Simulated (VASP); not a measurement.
# Si2Ni (fluorite type) (Fm-3m) in VASP: notebook

Runs on Si2Ni (fluorite type). Level: PBE. Tasks: single point, relaxation of cell and atoms.

All numbers are computed with VASP 6.6.1; they aren't measurements. Logs are shortened: lines on timing, memory, paths and dates and some standing lists are left out, and cuts for length are marked.

### Step 1. The cell of the first run

It takes space group Fm-3m (No. 225, cubic). The conventional cell has a = 5.445 Å, b = 5.445 Å, c = 5.445 Å, α = 90.00°, β = 90.00°, γ = 90.00°. Within 3.1 Å of Ni (site symmetry m-3m) lie 8 Si at 2.36 Å. Si (site symmetry -43m) has 4 Ni at 2.36 Å and 6 Si at 2.72 Å within 3.1 Å.

### Step 2. Single point, PBE

File INCAR:

```
SYSTEM = Si2Ni
ALGO = Normal
EDIFF = 1E-7
ENCUT = 520
GGA = PE
ISIF = 2
ISMEAR = -1
LASPH = .TRUE.
LCHARG = .FALSE.
LREAL = .FALSE.
LWAVE = .FALSE.
NBANDS = 16
NELM = 60
PREC = Accurate
SIGMA = 0.1
```

File KPOINTS:

```
k-points
0
G
  10 10 10
  0 0 0
```

File POSCAR:

```
Si2Ni
1.0
    0.0000000000      2.7223617255      2.7223617255
    2.7223617255      0.0000000000      2.7223617255
    2.7223617255      2.7223617255      0.0000000000
Ni Si
1 2
Direct
    0.0000000000      0.0000000000      0.0000000000
    0.2500000000      0.2500000000      0.2500000000
    0.7500000000      0.7500000000      0.7500000000
```

Potentials or basis: VASP PAW PBE potentials, release 64 (Ni, Si).

Started as:

```sh
> cat potpaw_PBE.64/Ni/POTCAR potpaw_PBE.64/Si/POTCAR > POTCAR
> mpirun -np 1 vasp_std > vasp.out
```

OUTCAR:

```text
SYSTEM = Si2Ni
   EDIFF = 1E-7
   ENCUT = 520
   GGA = PE
   ISIF = 2
   ISMEAR = -1
   LASPH = .TRUE.
   LREAL = .FALSE.
   NELM = 60
   PREC = Accurate

 ion  position               nearest neighbor table
   1  0.000  0.000  0.000-   3 2.36   3 2.36   3 2.36   2 2.36   2 2.36   2 2.36   3 2.36   2 2.36

   2  0.250  0.250  0.250-   1 2.36   1 2.36   1 2.36   1 2.36   3 2.72   3 2.72   3 2.72   3 2.72
                             3 2.72   3 2.72
   3  0.750  0.750  0.750-   1 2.36   1 2.36   1 2.36   1 2.36   2 2.72   2 2.72   2 2.72   2 2.72
                             2 2.72   2 2.72

  LATTYP: Found a face centered cubic cell.
 ALAT       =     5.4447234510

  Lattice vectors:

 A1 = (   0.0000000000,   2.7223617255,   2.7223617255)
 A2 = (   2.7223617255,   0.0000000000,   2.7223617255)
 A3 = (   2.7223617255,   2.7223617255,   0.0000000000)

Analysis of symmetry for initial positions (statically):
=====================================================================
 Subroutine PRICEL returns:
 Original cell was already a primitive cell.

 Routine SETGRP: Setting up the symmetry group for a
 face centered cubic supercell.

 Subroutine GETGRP returns: Found 48 space group operations
 (whereof 48 operations were pure point group operations)
 out of a pool of 48 trial point group operations.

The static configuration has the point symmetry O_h .

Analysis of symmetry for dynamics (positions and initial velocities):
=====================================================================
 Subroutine PRICEL returns:
 Original cell was already a primitive cell.

 Routine SETGRP: Setting up the symmetry group for a
 face centered cubic supercell.

 Subroutine GETGRP returns: Found 48 space group operations
 (whereof 48 operations were pure point group operations)
 out of a pool of 48 trial point group operations.

The dynamic configuration has the point symmetry O_h .

 Subroutine INISYM returns: Found 48 space group operations
 (whereof 48 operations are pure point group operations),
 and found     1 'primitive' translations

----------------------------------------------------------------------------------------

                                     Primitive cell

  volume of cell :      40.3522

  direct lattice vectors                    reciprocal lattice vectors
     0.000000000  2.722361725  2.722361725    -0.183664057  0.183664057  0.183664057
     2.722361725  0.000000000  2.722361725     0.183664057 -0.183664057  0.183664057
     2.722361725  2.722361725  0.000000000     0.183664057  0.183664057 -0.183664057

  length of vectors
     3.850000874  3.850000874  3.850000874     0.318115479  0.318115479  0.318115479

  position of ions in fractional coordinates (direct lattice)
     0.000000000  0.000000000  0.000000000
     0.250000000  0.250000000  0.250000000
     0.750000000  0.750000000  0.750000000

  ion indices of the primitive-cell ions
   primitive index   ion index
                 1           1
                 2           2
                 3           3

----------------------------------------------------------------------------------------

 KPOINTS: k-points

Automatic generation of k-mesh.
 Grid dimensions read from file:
 generate k-points for:   10   10   10

 Generating k-lattice:

  Cartesian coordinates                     Fractional coordinates (reciprocal lattice)
    -0.018366406  0.018366406  0.018366406     0.100000000  0.000000000  0.000000000
     0.018366406 -0.018366406  0.018366406     0.000000000  0.100000000  0.000000000
     0.018366406  0.018366406 -0.018366406     0.000000000  0.000000000  0.100000000

  Length of vectors
     0.031811548  0.031811548  0.031811548

  Shift w.r.t. Gamma in fractional coordinates (k-lattice)
     0.000000000  0.000000000  0.000000000

 Subroutine IBZKPT returns following result:
 ===========================================

 Found     47 irreducible k-points:

 Following reciprocal coordinates:
            Coordinates               Weight
  0.000000  0.000000  0.000000      1.000000
  0.100000  0.000000  0.000000      8.000000
  0.200000  0.000000  0.000000      8.000000
  0.300000  0.000000  0.000000      8.000000
  0.400000  0.000000  0.000000      8.000000
  0.500000  0.000000  0.000000      4.000000
[... 16 lines left out ...]
  0.300000  0.300000  0.000000      6.000000
  0.400000  0.300000  0.000000     24.000000
 [... further k-points ...]
   k-points           NKPTS =     47   k-points in BZ     NKDIM =     47   number of bands    NBANDS=     16
   number of dos      NEDOS =    301   number of ions     NIONS =      3
   total plane-waves  NPLWV =  27000
   dimension x,y,z NGX =    30 NGY =   30 NGZ =   30
   dimension x,y,z NGXF=    60 NGYF=   60 NGZF=   60
   ions per type =               1   2
   NGX,Y,Z   is equivalent  to a cutoff of  12.95, 12.95, 12.95 a.u.
   NGXF,Y,Z  is equivalent  to a cutoff of  25.91, 25.91, 25.91 a.u.
 SYSTEM =  Si2Ni
   PREC   = accura    normal or accurate (medium, high low for compatibility)
   ISTART =      0    job   : 0-new  1-cont  2-samecut
   ICHARG =      2    charge: 1-file 2-atom 10-const
   ISPIN  =      1    spin polarized calculation?
   LNONCOLLINEAR =      F non collinear calculations
   LSORBIT =      F    spin-orbit coupling
   LASPH  =      T    aspherical Exc in radial PAW
   ENCUT  =  520.0 eV  38.22 Ry    6.18 a.u.   7.16  7.16  7.16*2*pi/ulx,y,z
   NELM   =     60;   NELMIN=  2; NELMDL= -5     # of ELM steps
   EDIFF  = 0.1E-06   stopping-criterion for ELM
   LREAL  =      F    real-space projection
   EDIFFG = 0.1E-05   stopping-criterion for IOM
   NSW    =      0    number of steps for IOM
   IBRION =     -1    ionic relax: 0-MD 1-quasi-New 2-CG
   NFREE  =      0    steps in history (QN), initial steepest desc. (CG)
   ISIF   =      2    stress and relaxation
   ISYM   =      2    0-nonsym 1-usesym 2-fastsym
   POTIM  = 0.5000    time-step for ionic-motion
   TEBEG  =    0.0;   TEEND  =   0.0 temperature during run
   PSTRESS=    0.0 pullay stress
   NELECT =      18.0000    total number of electrons
   NUPDOWN=      -1.0000    fix difference up-down
   EMIN   =  10.00;   EMAX   =-10.00  energy-range for DOS
   EFERMI =   0.00;   METHOD = LEGACY
   ISMEAR =    -1;   SIGMA  =   0.10  broadening in eV -4-tet -1-fermi 0-gaus
   EFERMI_NEDOS =   21; number of points for ismear=-14 and -15
   IALGO  =     38    algorithm
   IMIX   =      4    mixing-type and parameters
     AMIX     =   0.40;   BMIX     =  1.00
     AMIX_MAG =   1.60;   BMIX_MAG =  1.00
  volume/ion in A,a.u.               =      13.45        90.77
  Fermi-wavevector in a.u.,A,eV,Ry     =   1.250863  2.363789 21.288477  1.564659
  Thomas-Fermi vector in A             =   2.384838
   LORBIT       =      0    0 simple, 1 ext, 2 COOP (PROOUT), +10 PAW based schemes
   GGA     = PE    functional components
   LHFCALC =     F    Hartree Fock is set to
   AEXX    =    0.0000 exact exchange contribution
   IVDW    =     0    specifies the selected vdW correction
   LEPSILON=     F    determine dielectric tensor
   LRPA    =     F    only Hartree local field effects (RPA)
 non-spin polarized calculation
  energy-cutoff  :      520.00
  volume of cell :       40.35
 maximum number of plane-waves:      1106
 NGX is ok and might be reduce to    30

 number of electron      17.9999991 magnetization

 Free energy of the ion-electron system (eV)
  ---------------------------------------------------
  ext. energy  EPLUGINS =         0.00000000
  ---------------------------------------------------
  free energy    TOTEN  =       -17.38475950 eV

  energy without entropy =      -17.35540779  energy(sigma->0) =      -17.37008364

 E-fermi :  10.0852     XC(G=0): -11.4889

 val. band max:       10.0542281463   @ k =   0.3000   0.2000   0.0000
 cond. band min:      10.0951407366   @ k =   0.2000   0.1000   0.0000
 fundamental gap:      0.0409125902
 Fermi energy:        10.0852067862

 k-point     1 :       0.0000    0.0000    0.0000
  band No.  band energies     occupation
      1      -3.5104      2.00000
      2       5.0705      2.00000
      3       5.0705      2.00000
      4       5.0705      2.00000
      5       6.7371      2.00000
      6       6.7371      2.00000
[... 8 lines left out ...]
     15      14.8193      0.00000
     16      14.8193      0.00000

 k-point     2 :       0.1000    0.0000    0.0000
  band No.  band energies     occupation
      1      -3.3646      2.00000
      2       4.7609      2.00000
      3       5.1166      2.00000
      4       5.1166      2.00000
      5       6.7108      2.00000
      6       6.7108      2.00000
[... 8 lines left out ...]
     15      14.3949      0.00000
     16      14.6024      0.00000

 k-point     3 :       0.2000    0.0000    0.0000
  band No.  band energies     occupation
      1      -2.9306      2.00000
      2       3.9218      2.00000
      3       5.2376      2.00000
      4       5.2376      2.00000
      5       6.6647      2.00000
      6       6.6647      2.00000
[... 8 lines left out ...]
     15      14.9262      0.00000
     16      15.5246      0.00000

 k-point     4 :       0.3000    0.0000    0.0000
  band No.  band energies     occupation
      1      -2.2205      2.00000
      2       2.7153      2.00000
      3       5.3774      2.00000
      4       5.3774      2.00000
      5       6.6808      2.00000
      6       6.6808      2.00000
[... 8 lines left out ...]
     15      16.3387      0.00000
     16      16.9741      0.00000
[... 324 lines left out ...]
 k-point    22 :      -0.2000    0.2000    0.0000
  band No.  band energies     occupation
      1      -1.9850      2.00000
      2       2.9383      2.00000
      3       4.7293      2.00000
      4       5.6701      2.00000
      5       6.3008      2.00000
      6       6.8806      2.00000
[... 8 lines left out ...]
     15      16.2026      0.00000
     16      19.0122      0.00000

 k-point    23 :       0.3000    0.3000    0.0000
  band No.  band energies     occupation
      1      -1.7971      2.00000
      2       3.5013      2.00000
      3       5.1583      2.00000
      4       5.2974      2.00000
      5       5.2974      2.00000
      6       6.9872      2.00000
[... 8 lines left out ...]
     15      17.5278      0.00000
     16      19.2653      0.00000

 k-point    24 :       0.4000    0.3000    0.0000
  band No.  band energies     occupation
      1      -1.1176      2.00000
      2       2.9910      2.00000
      3       4.4020      2.00000
      4       5.3853      2.00000
      5       5.4262      2.00000
      6       6.9149      2.00000
[... 8 lines left out ...]
     15      18.9810      0.00000
     16      20.6987      0.00000

 [... further k-points ...]
[... 5 lines left out ...]
  --------------------------------------------------------------------------------------
  -------------------------------------------------------------------------------------
  Total        0.0079688      0.0079688      0.0079688      0.0000000      0.0000000      0.0000000
  in kB        0.3164014      0.3164014      0.3164014      0.0000000      0.0000000      0.0000000
  external PRESSURE =       0.3164014 kB  Pullay stress =       0.0000000 kB

 VOLUME and BASIS-vectors are now :
 -----------------------------------------------------------------------------
  energy-cutoff  :      520.00
  volume of cell :       40.35
      direct lattice vectors                 reciprocal lattice vectors
     0.000000000  2.722361725  2.722361725    -0.183664057  0.183664057  0.183664057
     2.722361725  0.000000000  2.722361725     0.183664057 -0.183664057  0.183664057
     2.722361725  2.722361725  0.000000000     0.183664057  0.183664057 -0.183664057

 POSITION                                       TOTAL-FORCE (eV/Angst)
 -----------------------------------------------------------------------------------
      0.00000      0.00000      0.00000         0.000000     -0.000000     -0.000000
      1.36118      1.36118      1.36118        -0.000000     -0.000000      0.000000
      4.08354      4.08354      4.08354         0.000000      0.000000      0.000000
 -----------------------------------------------------------------------------------
    total drift:                                0.000000     -0.000000     -0.000000

  FREE ENERGIE OF THE ION-ELECTRON SYSTEM (eV)
  ---------------------------------------------------
  free  energy   TOTEN  =       -17.3847594991 eV

  energy  without entropy=      -17.3554077869  energy(sigma->0) =      -17.37008364
```

Run time: 37 s. Hardware: 1 thread of Intel Xeon Platinum 8375C at 2.90GHz (Ice Lake), shared host; peak memory 0.18 GiB.

What came out:

```yaml
Free_energy: -17.3848 eV
Pressure: 0.0 GPa
Band_gap_on_the_k_mesh: zero (bands 9 and 10 overlap by 2.14 eV)
```

Spin polarisation is off, so any magnetic state and its effect on volume and gap are missing.

### Step 3. Single point, PBE

File INCAR:

```
PREC = Accurate
ENCUT = 520
EDIFF = 1E-7
ISMEAR = -1
SIGMA = 0.1
LREAL = F
LASPH = T
NELM = 60
ALGO = Normal
ISIF = 2
LWAVE = F
LCHARG = F
GGA = PE
NBANDS = 16
```

File KPOINTS:

```
Automatic mesh
0
Gamma
  11 11 11
```

POSCAR is that of step 2.

Potentials or basis: VASP PAW PBE potentials, release 64 (Ni, Si).

Started as:

```sh
> cat potpaw_PBE.64/Ni/POTCAR potpaw_PBE.64/Si/POTCAR > POTCAR
> mpirun -np 1 vasp_std > vasp.out
```

Wall time 40 s (1 thread of Intel Xeon Platinum 8375C at 2.90GHz (Ice Lake), shared host); peak memory 0.19 GiB.

Results (log left out):

```yaml
Free_energy: -17.3829 eV
Pressure: 0.0 GPa
Band_gap_on_the_k_mesh: zero (bands 9 and 10 overlap by 2.14 eV)
```

Levels at points of the mesh, in eV from the Fermi level:
```tsv
k point	band 7	band 8	band 9	band 10	band 11	band 12
(0.00, 0.00, 0.00)	-0.42	1.72	1.72	1.72	2.37	2.37
```

Spin polarisation is off, so any magnetic state and its effect on volume and gap are missing.

### Step 4. Relaxation of cell and atoms, PBE, target pressure 0.077 GPa, at which the enthalpy is minimised

File INCAR:

```
SYSTEM = Si2Ni
PREC = Accurate
ENCUT = 600
EDIFF = 1E-6
ISMEAR = -1
SIGMA = 0.1
LREAL = .FALSE.
LASPH = .TRUE.
NELM = 60
ALGO = Normal
ISIF = 3
LWAVE = .FALSE.
LCHARG = .FALSE.
GGA = PE
IBRION = 2
NSW = 60
EDIFFG = -0.005
PSTRESS = 0.77
```

File KPOINTS:

```
regular mesh
0
G
  10 10 10
  0 0 0
```

POSCAR is that of step 3.

Started as:

```sh
> cat potpaw_PBE.64/Ni/POTCAR potpaw_PBE.64/Si/POTCAR > POTCAR
> mpirun -np 1 vasp_std > vasp.out
```

Wall time 42 s (1 thread of Intel Xeon Platinum 8375C at 2.90GHz (Ice Lake), shared host); peak memory 0.2 GiB.

It converged, with:

```yaml
Free_energy: -17.3846 eV
Relaxed_volume: 13.44 Å³/atom
Relaxed_cell: a = 3.849 Å, b = 3.849 Å, c = 3.849 Å, α = 60.00°, β = 60.00°, γ = 60.00°
Space_group_after_relaxing_to_0.1_Å: Fm-3m (No. 225)
Energy_change_on_relaxing_the_run_minimises_the_enthalpy: +0.0 meV/atom
Ionic_steps: 3
Pressure_after_relaxing: 0.1 GPa
Band_gap_on_the_k_mesh: zero (bands 9 and 10 overlap by 2.14 eV)
```

Final structure:
```yaml
crystal:
  lattice:
    - [0.00000, 2.72174, 2.72174]
    - [2.72174, 0.00000, 2.72174]
    - [2.72174, 2.72174, 0.00000]
  atoms:
    - { symbol: Ni, position: [0.00000, 0.00000, 0.00000] }
    - { symbol: Si, position: [0.25000, 0.25000, 0.25000] }
    - { symbol: Si, position: [0.75000, 0.75000, 0.75000] }
```

Levels at points of the mesh, in eV from the Fermi level:
| k point | band 5 | band 6 | band 7 | band 8 | band 9 | band 10 | band 11 | band 12 | band 13 |
| --- | --- | --- | --- | --- | --- | --- | --- | --- | --- |
| (0.00, 0.00, 0.00) | -3.35 | -3.35 | -0.41 | 1.72 | 1.72 | 1.72 | 2.37 | 2.37 | 2.37 |
| (0.50, 0.00, 0.00) | -3.57 | -3.18 | -3.18 | -1.34 | -1.34 | 1.81 | 1.84 | 1.84 | 2.54 |
| (0.50, 0.50, 0.00) | -4.37 | -3.45 | -3.45 | -3.28 | -2.97 | -0.40 | 1.51 | 7.80 | 8.20 |

Caveat: the cell is relaxed towards a set pressure, so the run minimises the enthalpy, not the energy.

### Step 5. Relaxation of cell and atoms, PBE

This run uses another cell than the first one, of 12.53 Å³/atom.

File INCAR:

```
PREC = Accurate ; ENCUT = 600
EDIFF = 1E-7 ; ISMEAR = -1
SIGMA = 0.1 ; LREAL = False
LASPH = True ; NELM = 60
ALGO = Normal ; ISIF = 3
LWAVE = False ; LCHARG = False
GGA = PE ; IBRION = 2
NSW = 60 ; EDIFFG = -0.005
```

File KPOINTS:

```
Automatic mesh
0
Gamma
  11 11 11
```

File POSCAR:

```
Si2Ni
1.0
    0.0000000000      2.6586821493      2.6586821493
    2.6586821493      0.0000000000      2.6586821493
    2.6586821493      2.6586821493      0.0000000000
Ni Si
1 2
Direct
    0.0000000000      0.0000000000      0.0000000000
    0.2500000000      0.2500000000      0.2500000000
    0.7500000000      0.7500000000      0.7500000000
```

Started as:

```sh
> cat potpaw_PBE.64/Ni/POTCAR potpaw_PBE.64/Si/POTCAR > POTCAR
> mpirun -np 1 vasp_std > vasp.out
```

Wall time 2.5 min (1 thread of Intel Xeon Platinum 8375C at 2.90GHz (Ice Lake), shared host); peak memory 0.19 GiB.

Results (log left out):

```yaml
Free_energy: -17.3822 eV
Relaxed_volume: 13.44 Å³/atom
Relaxed_cell: a = 3.849 Å, b = 3.849 Å, c = 3.849 Å, α = 60.00°, β = 60.00°, γ = 60.00°
Space_group_after_relaxing_to_0.1_Å: Fm-3m (No. 225)
Energy_gained_by_relaxing: 32.5 meV/atom
Ionic_steps: 11
Pressure_after_relaxing: 0.0 GPa
Band_gap_on_the_k_mesh: zero (bands 9 and 10 overlap by 2.14 eV)
```

Step by step:
```
step  energy change (eV)  largest force (eV/Å)  pressure (GPa)  volume (Å³)
   1              0.0000                0.0000           12.05        37.59
   2             -0.0311                0.0000           -7.66        42.95
   3             -0.0974                0.0000           -0.09        40.37
   4             -0.0974                0.0000            0.15        40.32
   5             -0.0974                0.0000            0.14        40.32
   6             -0.0974                0.0000            0.15        40.32
   7             -0.0974                0.0000            0.11        40.32
   8             -0.0974                0.0000            0.11        40.32
   9             -0.0974                0.0000            0.10        40.32
  10             -0.0974                0.0000            0.07        40.32
  11             -0.0974                0.0000            0.00        40.32
```

Final structure:
```
CELL_PARAMETERS angstrom
0.00000 2.72163 2.72163
2.72163 0.00000 2.72163
2.72163 2.72163 0.00000
ATOMIC_POSITIONS crystal
Ni 0.00000 0.00000 0.00000
Si 0.25000 0.25000 0.25000
Si 0.75000 0.75000 0.75000
```

Levels at points of the mesh, in eV from the Fermi level:
| k point | band 6 | band 7 | band 8 | band 9 | band 10 | band 11 | band 12 | band 13 |
| --- | --- | --- | --- | --- | --- | --- | --- | --- |
| (0.00, 0.00, 0.00) | -3.36 | -0.41 | 1.72 | 1.72 | 1.72 | 2.36 | 2.36 | 2.36 |

Spin polarisation is off, so any magnetic state and its effect on volume and gap are missing.

### Step 6. The runs side by side

| task | cell | k mesh | cutoff (eV) | gap on the mesh (eV) | pressure (GPa) |
| --- | --- | --- | --- | --- | --- |
| single point | a = 3.850 Å, angles 60.0°, 3 atoms | 10 × 10 × 10 | 520 | none | 0.0 |
| single point | a = 3.850 Å, angles 60.0°, 3 atoms | 11 × 11 × 11 | 520 | none | 0.0 |
| relaxation of cell and atoms | relaxed to 0.077 GPa from a = 3.850 Å, angles 60.0°, 3 atoms | 10 × 10 × 10 | 600 | none | 0.1 |
| relaxation of cell and atoms | relaxed from a = 3.760 Å, angles 60.0°, 3 atoms | 11 × 11 × 11 | 600 | none | 0.0 |

Alike in all rows: level PBE; potentials or basis VASP PAW PBE potentials, release 64 (Ni, Si); no spin polarisation; smearing fermi-dirac 0.1 eV.

Caveats: the cell is relaxed towards a set pressure, so the run minimises the enthalpy, not the energy (at least some runs).

Total energies depend on the potentials used, so only differences within one code and one set of settings carry meaning.

The gap in the log of VASP goes by the Fermi energy; the results here count the filled bands.